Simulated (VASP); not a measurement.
# Al6O (F-43m) in VASP: relaxation of cell and atoms with PBE

Aim: the relaxation of cell and atoms of Al6O with PBE.

Everything below comes from runs of VASP 6.6.1. Logs are shortened: lines on timing, memory, paths and dates and some standing lists are left out, and cuts for length are marked.

## Step 1: The cell of the first run

Symmetry: F-43m, No. 216, cubic system. The conventional cell has a = 7.357 Å, b = 7.357 Å, c = 7.357 Å, α = 90.00°, β = 90.00°, γ = 90.00°. Within 2.4 Å of Al (site symmetry 3m) lie 4 Al at 1.82 to 2.07 Å. Within 4.2 Å of Al (site symmetry -43m) lie 16 Al at 3.17 to 3.19 Å and 4 O at 3.19 Å. Within 2.7 Å of Al (site symmetry -43m) lie 4 Al at 2.07 Å. O (site symmetry -43m) has 22 Al at 3.00 to 3.68 Å within 4.0 Å.

The cell was generated, and may not be a known phase.

## Step 2: Relaxation of cell and atoms, PBE

Contents of INCAR:

```
ALGO = Normal ; EDIFF = 1E-7
EDIFFG = -0.08 ; ENCUT = 600
GGA = PE ; GGA_COMPAT = F
IBRION = 2 ; ISIF = 3
ISMEAR = 0 ; LASPH = T
LCHARG = F ; LREAL = F
LWAVE = F ; NELM = 120
NELMIN = 4 ; NSW = 36
PREC = Accurate ; SIGMA = 0.2
```

Contents of KPOINTS:

```
k-points
0
Gamma
  4 4 4
```

Contents of POSCAR:

```
Al6O
1.0
    0.0000000000      3.6786699600      3.6786699600
    3.6786699600      0.0000000000      3.6786699600
    3.6786699600      3.6786699600      0.0000000000
Al O
6 1
Direct
    0.6627038300      0.6627038300      0.6627038300
    0.6627038300      0.6627038300      0.0118885100
    0.6627038300      0.0118885100      0.6627038300
    0.0118885100      0.6627038300      0.6627038300
    0.2500000000      0.2500000000      0.2500000000
    0.5000000000      0.5000000000      0.5000000000
    0.0000000000      0.0000000000      0.0000000000
```

Potentials or basis: VASP PAW PBE potentials, release 64 (Al, O).

On the command line:

```console
> cat potpaw_PBE.64/Al/POTCAR potpaw_PBE.64/O/POTCAR > POTCAR
> mpirun -np 1 vasp_std > vasp.out
```

OUTCAR:

```text
EDIFF = 1E-7
   EDIFFG = -0.08
   ENCUT = 600
   GGA = PE
   IBRION = 2
   ISIF = 3
   ISMEAR = 0
   LASPH = T
   LREAL = F
   NELM = 120
   NELMIN = 4
   NSW = 36
   PREC = Accurate

 ion  position               nearest neighbor table
   1  0.663  0.663  0.663-   2 1.82   3 1.82   4 1.82   6 2.07   5 3.17   5 3.17   5 3.17
   2  0.663  0.663  0.012-   1 1.82   3 1.82   4 1.82   6 2.07   5 3.17   5 3.17   5 3.17
   3  0.663  0.012  0.663-   1 1.82   2 1.82   4 1.82   6 2.07   5 3.17   5 3.17   5 3.17
   4  0.012  0.663  0.663-   1 1.82   2 1.82   3 1.82   6 2.07   5 3.17   5 3.17   5 3.17
   5  0.250  0.250  0.250-   3 3.17   4 3.17   2 3.17   1 3.17   1 3.17   1 3.17   2 3.17   2 3.17
                             4 3.17   3 3.17   4 3.17   3 3.17   6 3.19   6 3.19   6 3.19   6 3.19
   6  0.500  0.500  0.500-   1 2.07   2 2.07   3 2.07   4 2.07   5 3.19   5 3.19   5 3.19   5 3.19

   7  0.000  0.000  0.000-

  LATTYP: Found a face centered cubic cell.
 ALAT       =     7.3573399200

  Lattice vectors:

 A1 = (   0.0000000000,   3.6786699600,   3.6786699600)
 A2 = (   3.6786699600,   0.0000000000,   3.6786699600)
 A3 = (   3.6786699600,   3.6786699600,   0.0000000000)

Analysis of symmetry for initial positions (statically):
=====================================================================
 Subroutine PRICEL returns:
 Original cell was already a primitive cell.

 Routine SETGRP: Setting up the symmetry group for a
 face centered cubic supercell.

 Subroutine GETGRP returns: Found 24 space group operations
 (whereof 24 operations were pure point group operations)
 out of a pool of 48 trial point group operations.

The static configuration has the point symmetry T_d .

Analysis of symmetry for dynamics (positions and initial velocities):
=====================================================================
 Subroutine PRICEL returns:
 Original cell was already a primitive cell.

 Routine SETGRP: Setting up the symmetry group for a
 face centered cubic supercell.

 Subroutine GETGRP returns: Found 24 space group operations
 (whereof 24 operations were pure point group operations)
 out of a pool of 48 trial point group operations.

The dynamic configuration has the point symmetry T_d .

 Subroutine INISYM returns: Found 24 space group operations
 (whereof 24 operations are pure point group operations),
 and found     1 'primitive' translations

----------------------------------------------------------------------------------------

                                     Primitive cell

  volume of cell :      99.5640

  direct lattice vectors                    reciprocal lattice vectors
     0.000000000  3.678669960  3.678669960    -0.135918689  0.135918689  0.135918689
     3.678669960  0.000000000  3.678669960     0.135918689 -0.135918689  0.135918689
     3.678669960  3.678669960  0.000000000     0.135918689  0.135918689 -0.135918689

  length of vectors
     5.202424949  5.202424949  5.202424949     0.235418076  0.235418076  0.235418076

  position of ions in fractional coordinates (direct lattice)
     0.662703830  0.662703830  0.662703830
     0.662703830  0.662703830  0.011888510
     0.662703830  0.011888510  0.662703830
     0.011888510  0.662703830  0.662703830
     0.250000000  0.250000000  0.250000000
     0.500000000  0.500000000  0.500000000
     0.000000000  0.000000000  0.000000000

  ion indices of the primitive-cell ions
   primitive index   ion index
                 1           1
                 2           2
                 3           3
                 4           4
                 5           5
                 6           6
                 7           7

----------------------------------------------------------------------------------------

 KPOINTS: k-points

Automatic generation of k-mesh.
 Grid dimensions read from file:
 generate k-points for:    4    4    4

 Generating k-lattice:

  Cartesian coordinates                     Fractional coordinates (reciprocal lattice)
    -0.033979672  0.033979672  0.033979672     0.250000000  0.000000000  0.000000000
     0.033979672 -0.033979672  0.033979672     0.000000000  0.250000000  0.000000000
     0.033979672  0.033979672 -0.033979672     0.000000000  0.000000000  0.250000000

  Length of vectors
     0.058854519  0.058854519  0.058854519

  Shift w.r.t. Gamma in fractional coordinates (k-lattice)
     0.000000000  0.000000000  0.000000000

 Subroutine IBZKPT returns following result:
 ===========================================

 Found      8 irreducible k-points:

 Following reciprocal coordinates:
            Coordinates               Weight
  0.000000  0.000000  0.000000      1.000000
  0.250000  0.000000  0.000000      8.000000
  0.500000  0.000000  0.000000      4.000000
  0.250000  0.250000  0.000000      6.000000
  0.500000  0.250000  0.000000     24.000000
 -0.250000  0.250000  0.000000     12.000000
  0.500000  0.500000  0.000000      3.000000
 -0.250000  0.500000  0.250000      6.000000
   k-points           NKPTS =      8   k-points in BZ     NKDIM =      8   number of bands    NBANDS=     16
   number of dos      NEDOS =    301   number of ions     NIONS =      7
   total plane-waves  NPLWV =  74088
   dimension x,y,z NGX =    42 NGY =   42 NGZ =   42
   dimension x,y,z NGXF=    84 NGYF=   84 NGZF=   84
   ions per type =               6   1
   NGX,Y,Z   is equivalent  to a cutoff of  13.42, 13.42, 13.42 a.u.
   NGXF,Y,Z  is equivalent  to a cutoff of  26.84, 26.84, 26.84 a.u.
 SYSTEM =  unknown system
   PREC   = accura    normal or accurate (medium, high low for compatibility)
   ISTART =      0    job   : 0-new  1-cont  2-samecut
   ICHARG =      2    charge: 1-file 2-atom 10-const
   ISPIN  =      1    spin polarized calculation?
   LNONCOLLINEAR =      F non collinear calculations
   LSORBIT =      F    spin-orbit coupling
   LASPH  =      T    aspherical Exc in radial PAW
   ENCUT  =  600.0 eV  44.10 Ry    6.64 a.u.  10.39 10.39 10.39*2*pi/ulx,y,z
   NELM   =    120;   NELMIN=  4; NELMDL= -5     # of ELM steps
   EDIFF  = 0.1E-06   stopping-criterion for ELM
   LREAL  =      F    real-space projection
   EDIFFG = -.8E-01   stopping-criterion for IOM
   NSW    =     36    number of steps for IOM
   IBRION =      2    ionic relax: 0-MD 1-quasi-New 2-CG
   NFREE  =      1    steps in history (QN), initial steepest desc. (CG)
   ISIF   =      3    stress and relaxation
   ISYM   =      2    0-nonsym 1-usesym 2-fastsym
   POTIM  = 0.5000    time-step for ionic-motion
   TEBEG  =    0.0;   TEEND  =   0.0 temperature during run
   PSTRESS=    0.0 pullay stress
   NELECT =      24.0000    total number of electrons
   NUPDOWN=      -1.0000    fix difference up-down
   EMIN   =  10.00;   EMAX   =-10.00  energy-range for DOS
   EFERMI =   0.00;   METHOD = LEGACY
   ISMEAR =     0;   SIGMA  =   0.20  broadening in eV -4-tet -1-fermi 0-gaus
   EFERMI_NEDOS =   21; number of points for ismear=-14 and -15
   IALGO  =     38    algorithm
   IMIX   =      4    mixing-type and parameters
     AMIX     =   0.40;   BMIX     =  1.00
     AMIX_MAG =   1.60;   BMIX_MAG =  1.00
  volume/ion in A,a.u.               =      14.22        95.98
  Fermi-wavevector in a.u.,A,eV,Ry     =   1.018852  1.925351 14.123655  1.038059
  Thomas-Fermi vector in A             =   2.152333
   LORBIT       =      0    0 simple, 1 ext, 2 COOP (PROOUT), +10 PAW based schemes
   GGA     = PE    functional components
   LHFCALC =     F    Hartree Fock is set to
   AEXX    =    0.0000 exact exchange contribution
   IVDW    =     0    specifies the selected vdW correction
   LEPSILON=     F    determine dielectric tensor
   LRPA    =     F    only Hartree local field effects (RPA)
 conjugate gradient relaxation of ions
 non-spin polarized calculation
 Gauss-broadening in eV      SIGMA  =   0.20
  energy-cutoff  :      600.00
  volume of cell :       99.56
 maximum number of plane-waves:      3341
 NGX is ok and might be reduce to    42

--------------------------------------- Ionic step        1  -------------------------------------------

 number of electron      24.0000004 magnetization

 Free energy of the ion-electron system (eV)
  ---------------------------------------------------
  ext. energy  EPLUGINS =         0.00000000
  ---------------------------------------------------
  free energy    TOTEN  =         1.95304185 eV

  energy without entropy =        1.98480425  energy(sigma->0) =        1.96892305

------------------------ aborting loop because EDIFF is reached ----------------------------------------

  FORCE on cell =-STRESS in cart. coord.  units (eV):
  Direction    XX          YY          ZZ          XY          YZ          ZX
  --------------------------------------------------------------------------------------
  -------------------------------------------------------------------------------------
  Total       60.3795719     60.3795719     60.3795719      0.0000000      0.0000000      0.0000000
  in kB      971.6237870    971.6237870    971.6237870      0.0000000      0.0000000      0.0000000
  external PRESSURE =     971.6237870 kB  Pullay stress =       0.0000000 kB
[... 569 lines left out ...]
  band No.  band energies     occupation
      1      -8.8067      2.00000
      2      -2.3911      2.00000
      3      -1.6606      2.00000
      4       0.1148      2.00000
      5       1.6731      2.00000
      6       3.5061      2.00000
[... 8 lines left out ...]
     15       9.6215      0.00000
     16       9.7171      0.00000

[... ionic steps 4 to 12 ...]

--------------------------------------- Ionic step       13  -------------------------------------------

 number of electron      23.9999996 magnetization

------------------------ aborting loop because EDIFF is reached ----------------------------------------

  FORCE on cell =-STRESS in cart. coord.  units (eV):
  Direction    XX          YY          ZZ          XY          YZ          ZX
  --------------------------------------------------------------------------------------
  -------------------------------------------------------------------------------------
  Total        2.0409883      2.0409883      2.0409883      0.0000000      0.0000000     -0.0000000
  in kB       17.7497901     17.7497901     17.7497901      0.0000000      0.0000000     -0.0000000
  external PRESSURE =      17.7497901 kB  Pullay stress =       0.0000000 kB
[... 67 lines left out ...]
  energy  without entropy=      -19.4718607692  energy(sigma->0) =      -19.55260765

--------------------------------------- Ionic step       15  -------------------------------------------

 number of electron      24.0000005 magnetization

 Free energy of the ion-electron system (eV)
  ---------------------------------------------------
  ext. energy  EPLUGINS =         0.00000000
  ---------------------------------------------------
  free energy    TOTEN  =       -19.63958810 eV

  energy without entropy =      -19.47581087  energy(sigma->0) =      -19.55769948

 E-fermi :   1.9129     XC(G=0):  -7.8523

 val. band max:        1.8222198982   @ k =   0.5000   0.0000   0.0000
 cond. band min:       1.9423826420   @ k =   0.5000   0.2500   0.0000
 fundamental gap:      0.1201627438
 Fermi energy:         1.9129209062

 k-point     1 :       0.0000    0.0000    0.0000
  band No.  band energies     occupation
      1     -13.0869      2.00000
      2      -6.2868      2.00000
      3      -3.2194      2.00000
      4      -1.2757      2.00000
      5      -1.2757      2.00000
      6      -1.2757      2.00000
[... 175 lines left out ...]
  FREE ENERGIE OF THE ION-ELECTRON SYSTEM (eV)
  ---------------------------------------------------
  free  energy   TOTEN  =       -19.6395880987 eV

  energy  without entropy=      -19.4758108669  energy(sigma->0) =      -19.55769948

 reached required accuracy - stopping structural energy minimisation
```

Run time: 7.2 min. Hardware: 1 thread of Intel Xeon (Emerald Rapids), shared host; peak memory 0.26 GiB.

Results:

- Free energy: -19.6396 eV
- Relaxed volume: 27.69 Å³/atom
- Relaxed cell: a = 6.496 Å, b = 6.496 Å, c = 6.496 Å, α = 60.00°, β = 60.00°, γ = 60.00°
- Space group after relaxing (to 0.1 Å): F-43m (No. 216)
- Pressure after relaxing: 0.0 GPa
- Largest force after relaxing: 0.016 eV/Å
- Band gap on the k mesh: zero (bands 12 and 13 overlap by 0.95 eV)

Forces in eV/Å, atoms in the order of the input:
```
Al   0.009  0.009  0.009
Al  -0.009 -0.009  0.009
Al  -0.009  0.009 -0.009
Al   0.009 -0.009 -0.009
Al   0.000  0.000  0.000
Al   0.000  0.000  0.000
O    0.000  0.000  0.000
```

Final structure:
```
Al O
1.0
     0.00000    4.59333    4.59333
     4.59333    0.00000    4.59333
     4.59333    4.59333    0.00000
Al O
6 1
Direct
  0.65085 0.65085 0.65085
  0.65085 0.65085 0.04746
  0.65085 0.04746 0.65085
  0.04746 0.65085 0.65085
  0.25000 0.25000 0.25000
  0.50000 0.50000 0.50000
  0.00000 0.00000 0.00000
```

Levels at points of the mesh, in eV from the Fermi level:
| k point | band 9 | band 10 | band 11 | band 12 | band 13 | band 14 | band 15 | band 16 |
| --- | --- | --- | --- | --- | --- | --- | --- | --- |
| (0.00, 0.00, 0.00) | -1.66 | -1.66 | -0.45 | -0.45 | -0.45 | 0.68 | 0.68 | 2.09 |
| (0.50, 0.00, 0.00) | -1.43 | -0.64 | -0.09 | -0.09 | 0.20 | 0.70 | 0.70 | 1.99 |
| (0.50, 0.50, 0.00) | -0.49 | -0.49 | -0.31 | 0.51 | 0.51 | 1.55 | 1.55 | 1.61 |

Caveat: the k points lie up to 0.30 Å⁻¹ apart in the final cell, too coarse for converged energies and pressures of a metal; the volume moved by over 15 % at a fixed basis, so the end points are rough.

The gap in the log of VASP goes by the Fermi energy; the results here count the filled bands.